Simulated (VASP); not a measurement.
Here is a VASP 6.6.1 calculation.

INCAR

```
SYSTEM = Ni2N
  ALGO = Normal
  EDIFF = 1E-6
  ENCUT = 520
  GGA = PE
  ISIF = 2
  ISMEAR = 0
  LASPH = .True.
  LCHARG = .True.
  LELF = .True.
  LREAL = .False.
  LVHAR = .True.
  LWAVE = .False.
  NBANDS = 20
  NELM = 100
  PREC = Accurate
  SIGMA = 0.1
```

Contents of KPOINTS:

```
k-points
0
Gamma
  6 6 6
  0 0 0
```

POSCAR

```
Ni2N
1.0
    3.5796223286      0.0000000000      0.0000000000
    0.0000000000      3.5796223286      0.0000000000
    0.0000000000      0.0000000000      2.7492573581
Ni N
2 1
Direct
    0.5000000000      0.0000000000      0.0000000000
    0.0000000000      0.5000000000      0.0000000000
    0.5000000000      0.5000000000      0.0000000000
```

Potentials or basis: VASP PAW PBE potentials, release 64 (Ni, N).

Command:

```bash
$ cat potpaw_PBE.64/Ni/POTCAR potpaw_PBE.64/N/POTCAR > POTCAR
$ mpirun -np 1 vasp_std > vasp.out
```

Q: Estimate the band gap on the k mesh.

A: Zero (an odd number of electrons rules out a gap without spin polarisation).

Q: What does it give for the pressure?

A: 0.2 GPa.

Stress tensor (GPa, compression positive):
```
0.34 0.00 0.00
0.00 0.34 0.00
0.00 0.00 0.04
```

Caveat: the k points lie up to 0.38 Å⁻¹ apart, too coarse for converged energies and pressures of a metal; the run has no spin polarisation. Spin polarisation is off, so any magnetic state and its effect on volume and gap are missing.

Time and hardware: the PBE single point behind this (3 atoms in its input) took 12 s of wall time on one MPI rank of Intel Xeon 6975P-C (Granite Rapids). The host was shared, so the time is rough.
